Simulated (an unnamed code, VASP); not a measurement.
One calculation of SbAu2, two programs

```
CELL_PARAMETERS angstrom
5.99838 0.00000 0.00000
0.00000 5.99838 0.00000
0.00000 0.00000 5.99838
ATOMIC_POSITIONS crystal
Sb 0.00000 0.00000 0.00000
Sb 0.50000 0.50000 0.50000
Au 0.25000 0.25000 0.25000
Au 0.25000 0.75000 0.75000
Au 0.75000 0.75000 0.25000
Au 0.75000 0.25000 0.75000
```

Alike in both runs: functional PBE; k mesh 6 × 6 × 6; occupations gaussian, width 0.1 eV; no spin polarisation.

The unnamed code relaxed the structure, and its values are those at the end. VASP's run is a single point on that final structure, the one shown.

```csv
,VASP,unnamed code
version,VASP 6.6.1,unnamed code
potentials or method,"VASP PAW PBE potentials, release 64 (Sb, Au)","scalar-relativistic, plane waves, PAW"
plane-wave cutoff (eV),520,420
valence electrons in the cell,54,106
```

VASP gave:

| Item | Value |
| --- | --- |
| gap on the k mesh at the Fermi level (eV) | none |
| pressure (GPa) | -0.1 |

Question: Estimate the unnamed code's values.

Answer: gap on the k mesh at the Fermi level (eV): none; pressure (GPa): 0.0.

A gap of «none» marks a metal or a gap that the smearing closes. VASP's potentials hold 54 valence electrons a cell and the unnamed code's 106, so a difference there can come from the potentials and not from the codes.

Spin-orbit coupling is off throughout.

Cost of the runs:

- unnamed code: 63 s of wall time on 1 thread of an Arm Neoverse V2, started by `dft run input.yaml --threads 1 --pin off --max-ram 2560MiB --backend cpu --events-out ev --progress --plain --runs-dir out`.

Each run was timed once on a host shared with other jobs, which can slow it. The unnamed code's time covers its whole relaxation, of 4 steps. The unnamed code was a development build. These times show the scale of the cost.
